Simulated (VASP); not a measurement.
Write the native input for VASP 6.6.1 that does the following.

| Quantity | Value |
| --- | --- |
| Task | single point |
| Functional | PBEsol |
| Potentials or basis | VASP PAW PBE potentials, release 64 (H, Si, Cl) |
| Cutoff | 400 eV |
| k mesh | 2 × 2 × 1 |
| Occupations | fermi-dirac, width 0.02 eV |
| Spin | collinear spin, zero start |
| Dipole correction | no |
| Further INCAR settings | LREAL = Auto; ALGO = Normal; EDIFF = 1e-06; NBANDS = 86; NELMDL = -8 |

The structure of Si7H4Cl lies in POSCAR:

```
Si7H4Cl
1.0
    7.6791800000      0.0000000000      0.0000000000
    0.0000000000      7.6791800000      0.0000000000
    0.0000000000      0.0000000000     21.2197350000
H Si Cl
12 21 3
Direct
    0.4093920184      0.0000000000      0.0471258948
    0.0906079816      0.0000000000      0.0471258948
    0.9093920184      0.0000000000      0.0471258948
    0.5906079816      0.0000000000      0.0471258948
    0.4093920184      0.5000000000      0.0471258948
    0.0906079816      0.5000000000      0.0471258948
    0.9093920184      0.5000000000      0.0471258948
    0.5906079816      0.5000000000      0.0471258948
    0.5268872458      0.3437347477      0.5607876347
    0.6110526124      0.6508407148      0.5623044774
    0.3063057514      0.5690875849      0.5764925434
    0.5176607398      0.5080055423      0.6591846222
    0.2500000000      0.0000000000      0.0879133976
    0.7500000000      0.0000000000      0.0879133976
    0.2500000000      0.5000000000      0.0879133976
    0.7500000000      0.5000000000      0.0879133976
    0.2500130222      0.2491828555      0.1494726961
    0.7500165382      0.2505942041      0.1492506857
    0.2500128920      0.7502148667      0.1532330635
    0.7499963538      0.7498087035      0.1526583155
    0.0000175800      0.2486219883      0.2109301082
    0.5000231796      0.2486130030      0.2109265267
   -0.0012381530      0.7476251371      0.2179817985
    0.5012561237      0.7475904979      0.2179921191
   -0.0048652330      0.0050604361      0.2781684126
    0.5048524712      0.0050463721      0.2781507875
   -0.0027686550      0.4898224810      0.2782343418
    0.5028564248      0.4897696108      0.2782481497
    0.2500157569      0.1113762146      0.3167179043
    0.7499703093      0.0944698522      0.3358569747
    0.2500358111      0.4126664566      0.3324761124
    0.7500688876      0.4085897192      0.3349518738
    0.4905751656      0.5176103438      0.5894492085
    0.7497336955      0.0099989843      0.4283465840
    0.2494163439      0.4922265138      0.4257204909
    0.7501838738      0.4997943791      0.4265822830
```

These files were run (other wordings do the same):

INCAR

```
PREC     = Accurate       # precision mode
ENCUT    = 400            # plane-wave cutoff, eV
EDIFF    = 1E-6           # SCF threshold, eV
ISMEAR   = -1             # smearing method
SIGMA    = 0.02           # smearing width, eV
LREAL    = Auto         
LASPH    = True           # aspherical terms in the spheres
NELM     = 200            # most SCF steps
ALGO     = Normal         # electronic algorithm
ISIF     = 2              # what is computed and relaxed
LWAVE    = False          # write WAVECAR
LCHARG   = True           # write CHGCAR
ISPIN    = 2              # spin polarisation
MAGMOM   = 0 0 0 0 0 0 0 0 0 0 0 0 0 0 0 0 0 0 0 0 0 0 0 0 0 0 0 0 0 0 0 0 0 0 0 0 # initial moments
LORBIT   = 11             # projections on sites
GGA      = PS             # functional
LELF     = True           # ELF
LVHAR    = True         
NBANDS   = 86             # bands
GGA_COMPAT= False        
NELMDL   = -8
```

KPOINTS

```
Automatic mesh
0
Gamma
  2 2 1
```

Potentials or basis: VASP PAW PBE potentials, release 64 (H, Si, Cl).

Command:

```bash
$ cat potpaw_PBE.64/H/POTCAR potpaw_PBE.64/Si/POTCAR potpaw_PBE.64/Cl/POTCAR > POTCAR
$ mpirun -np 1 vasp_std > vasp.out
```

It gave:

| Property | Result |
| --- | --- |
| Largest force | 0.497 eV/Å |
| Net moment | 0.00 μB per cell |
| Valence electrons inside the program's atomic spheres | H 0.58, 0.57 (each value once); Si 1.75, 1.76, 1.72, 1.73, 1.68, 1.69, 1.70, 1.67, 1.71, 1.63, 1.64, 1.77 (each value once); Cl 5.10 |

Caveat: the k points lie up to 0.41 Å⁻¹ apart; there is no dipole correction, which matters where the two faces differ; no moment was typed at the start, so none could form; the PAW data sets were made with another functional, which shifts forces and pressure a little.

Run time: 51 min on 1 thread of Intel Xeon 8259CL (shared host), peak memory 1.2 GiB.
